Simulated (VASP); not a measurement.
**PbS: relaxation of the atoms with LDA**

PbS:

```
CELL_PARAMETERS angstrom
0.00000 2.89392 2.89392
2.89392 0.00000 2.89392
2.89392 2.89392 0.00000
ATOMIC_POSITIONS crystal
Pb 0.00000 0.00000 0.00000
S 0.50000 0.50000 0.50000
```

This cell differs from its parent crystal: strained cell.

```yaml
Program: VASP 6.6.1
Task: relaxation of the atoms
Functional: LDA
Potentials_or_basis: VASP PAW LDA potentials, release 64 (Pb_d, S)
Cutoff: 450 eV
k_mesh: 10 × 10 × 10
Occupations: gaussian, width 0.01 eV
Spin: no spin polarisation
Dipole_correction: no
Further_INCAR_settings: ALGO = Normal; EDIFF = 1e-07; IBRION = 2; EDIFFG = -0.002; NSW = 60
```

```json
{"Pressure after relaxing": "2.1 GPa", "Band gap on the k mesh": "0.09 eV"}
```

Final structure:
```yaml
crystal:
  lattice:
    - [0.00000, 2.89392, 2.89392]
    - [2.89392, 0.00000, 2.89392]
    - [2.89392, 2.89392, 0.00000]
  atoms:
    - { symbol: Pb, position: [0.00000, 0.00000, 0.00000] }
    - { symbol: S, position: [0.50000, 0.50000, 0.50000] }
```

Levels at points of the mesh, in eV from the valence-band top:
```csv
k point,band 8,band 9,band 10,band 11,band 12,band 13
"(0.00, 0.00, 0.00)",-2.55,-2.55,-2.55,5.28,5.28,5.28
"(0.50, 0.00, 0.00)",-2.08,-2.08,0.00,0.09,1.65,1.65
"(0.50, 0.50, 0.00)",-5.93,-3.98,-3.98,3.39,5.70,5.83
```

It took 21 s on 1 thread of Intel Xeon 8481C, on a shared host, peak memory 0.16 GiB.

Caveat: the cell differs from its parent crystal (strained cell); the relaxation stopped at its first step, so nothing moved; spin-orbit coupling is left out, which moves the levels of the heavy elements. A k mesh can miss the band edges.
